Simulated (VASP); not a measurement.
Wanted: the native input for a VASP 6.6.1 run.

- Task: single point
- Functional: LDA
- Potentials or basis: VASP PAW LDA potentials, release 64 (Zn, Cu)
- Cutoff: 520 eV
- k mesh: 13 × 13 × 1
- Occupations: fermi-dirac, width 0.1 eV
- Spin: no spin polarisation
- Dipole correction: yes
- Further INCAR settings: ALGO = Normal; EDIFF = 1e-06; NBANDS = 36

The structure of ZnCu4 lies in POSCAR:

```
ZnCu4
1.0
    2.4876687211      0.0000000000      0.0000000000
    0.0000000000      2.4876687211      0.0000000000
    0.0000000000      0.0000000000     23.0362000000
Zn Cu
1 4
Direct
    0.0000000000      0.0000000000      0.3493743142
    0.5000000000      0.5000000000      0.4233152411
    0.0000000000      0.0000000000      0.4999999994
    0.5000000000      0.5000000000      0.5766847585
    0.0000000000      0.0000000000      0.6506256868
```

One way to write it, as run:

INCAR

```
  ALGO = Normal
  DIPOL = 0.5 0.5 0.500
  EDIFF = 1E-6
  ENCUT = 520
  GGA = CA
  IDIPOL = 3
  ISIF = 2
  ISMEAR = -1
  LASPH = True
  LCHARG = False
  LDIPOL = True
  LREAL = False
  LWAVE = False
  NBANDS = 36
  NELM = 100
  PREC = Accurate
  SIGMA = 0.1
```

KPOINTS

```
k-points
0
Gamma
  13 13 1
```

Potentials or basis: VASP PAW LDA potentials, release 64 (Zn, Cu).

Launch:

```sh
$ cat potpaw_LDA.64/Zn/POTCAR potpaw_LDA.64/Cu/POTCAR > POTCAR
$ mpirun -np 1 vasp_std > vasp.out
```

It gave:

The largest force is 0.665 eV/Å. The band gap on the k mesh is zero (bands 28 and 29 overlap by 4.26 eV).

It took 5.9 min on 1 thread of Oxide Virtual Turin-like Processor (shared host), peak memory 0.25 GiB.
